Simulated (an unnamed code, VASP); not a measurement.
**Two plane-wave programs on GeN**

```xyz
8
Lattice="1.8602 -4.6320 0.0000 1.8602 4.6320 0.0000 0.0000 0.0000 6.7012" Properties=species:S:1:pos:R:3 pbc="T T T"
Ge    1.8602   -1.2998    5.0259
Ge    1.8602    1.2998    1.6753
Ge    0.0836    0.0000    3.3506
Ge    3.6369    0.0000    0.0000
N     2.4643    1.6679    5.0429
N     1.2562   -1.6679    1.6923
N     2.4643   -1.6679    1.6584
N     1.2562    1.6679    5.0090
```

Alike in both runs: functional PBE; k mesh 6 × 6 × 4; occupations gaussian, width 0.1 eV; no spin polarisation.

The unnamed code relaxed the structure, and its values are those at the end. VASP's run is a single point on that final structure, the one shown.

```csv
,VASP,unnamed code
version,VASP 6.6.1,unnamed code
potentials or method,"VASP PAW PBE potentials, release 64 (Ge_d, N)","scalar-relativistic, plane waves, PAW"
plane-wave cutoff (eV),520,420
valence electrons in the cell,76,76
```

The unnamed code gave:

- gap on the k mesh at the Fermi level (eV): none
- pressure (GPa): 0.0
- rms of the force components (eV/Å): 0.002

**Question.** What did VASP give for the same quantities?

**Answer.** gap on the k mesh at the Fermi level (eV): none; pressure (GPa): 0.2; rms of the force components (eV/Å): 0.140.

A gap of «none» marks a metal or a gap that the smearing closes. One of these differences is far larger than is usual between the two programs; its cause wasn't traced.

Noted on VASP's run: the standard files for N, O and F lose accuracy on very short bonds.

Run times:

|  | unnamed code | VASP |
| --- | --- | --- |
| wall time | 9.4 min | not given |
| run on | 1 thread | 1 core |
| processor | Arm Neoverse V1 | Intel Xeon 6975P-C (Granite Rapids) |
| launch command | `dft run input.yaml --threads 1 --pin off --max-ram 2560MiB --backend cpu --events-out ev --progress --plain --runs-dir out` | `mpirun -np 1 vasp_std > vasp.out` |

Each time is that of a single run on a host shared with other jobs, which can slow it. The unnamed code's time covers its whole relaxation, of 31 steps. The unnamed code was a development build. These times show the scale of the cost.
